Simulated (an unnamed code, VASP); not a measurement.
Two plane-wave programs on Fe

File POSCAR:

```
Fe
1.0
   -2.9100000000      2.9100000000      2.9100000000
    1.4550000000     -1.4550000000      1.4550000000
    1.4550000000      1.4550000000     -1.4550000000
Fe
2
Direct
    0.0000000000      0.0000000000      0.0000000000
    0.5000000000      0.0000000000      0.0000000000
```

INCAR.step1

```
SYSTEM = Fe
ALGO = Normal ; EDIFF = 1E-4
ENCUT = 520 ; GGA = PE
ISMEAR = -1 ; ISPIN = 2
LASPH = .TRUE. ; LCHARG = .FALSE.
LMAXMIX = 4 ; LREAL = .FALSE.
LWAVE = .TRUE. ; MAGMOM = 3.17 3.17
NBANDS = 19 ; NELM = 150
PREC = Accurate ; SIGMA = 0.1
```

File INCAR.step2:

```
SYSTEM = Fe
ALGO = Normal ; EDIFF = 1E-6
ENCUT = 520 ; ISIF = 2
ISMEAR = -1 ; ISPIN = 2
ISTART = 1 ; LASPH = .TRUE.
LCHARG = .TRUE. ; LELF = .TRUE.
LMAXMIX = 4 ; LMIXTAU = .TRUE.
LORBIT = 11 ; LREAL = .FALSE.
LVHAR = .TRUE. ; LWAVE = .FALSE.
MAGMOM = 3.17 3.17 ; METAGGA = R2SCAN
NBANDS = 19 ; NELM = 150
PREC = Accurate ; SIGMA = 0.1
```

Contents of KPOINTS:

```
k-points
0
G
  7 14 14
  0 0 0
```

Input for the unnamed code:

```yaml
crystal:
  lattice:
    - [-2.91, 2.91, 2.91]
    - [1.455, -1.455, 1.455]
    - [1.455, 1.455, -1.455]
  atoms:
    - { symbol: Fe, position: [0.0, 0.0, 0.0] }
    - { symbol: Fe, position: [0.5, 0.0, 0.0] }
hamiltonian:
  xc: r2scan
  pseudopotentials: { kind: paw }
basis:
  ecutwfc: 500
kpoints:
  mp_grid: { grid: [7, 14, 14] }
scf:
  occupations: { method: fermi_dirac, width: 0.1 }
  lower_state_search: "off"
output:
  forces: true
  stress: true
  write_density: true
  write_potential: true
  elf: true
  volumetric_format: npy
magnetization:
  spin_polarized: true
```

Alike in both runs: task single point; functional r2SCAN; k mesh 7 × 14 × 14; occupations fermi-dirac, width 0.1 eV; collinear spin.

|  | VASP | unnamed code |
| --- | --- | --- |
| version | VASP 6.6.1 | unnamed code |
| potentials or method | VASP PAW PBE potentials, release 64 (Fe) | PAW, plane waves, scalar-relativistic |
| plane-wave cutoff (eV) | 520 | 500 |
| valence electrons in the cell | 16 | 32 |

|  | VASP | unnamed code | unnamed code less VASP |
| --- | --- | --- | --- |
| pressure (GPa) | -6.8 | -6.4 | +0.32 |
| net moment per atom (μB) | 2.72 | 2.72 | +0.002 |
| size of the moment on the site where the two differ most (μB) | 2.80 | 2.88 | +0.081 |

VASP's potentials were made for PBE, not for r2SCAN. Site moments also hang on the region over which each program counts them. VASP's potentials hold 16 valence electrons a cell and the unnamed code's 32, so a difference there can come from the potentials and not from the codes. The unnamed code's warnings: no starting moments.

Cost of the runs:

|  | unnamed code | VASP |
| --- | --- | --- |
| wall time | 33 s | not given |
| run on | 2 threads | 1 core |
| processor | Arm Neoverse V1 | Intel Xeon Platinum 8259CL (Skylake/Cascade Lake) |
| launch command | `dft run input.yaml --threads 2 --pin off --max-ram 5120MiB --backend cpu --events-out ev --progress --plain --runs-dir out` | `mpirun -np 1 vasp_std > vasp.out` |

Each time is that of a single run on a host shared with other jobs, which can slow it. A time includes anything else that the run computed. The unnamed code was a development build.
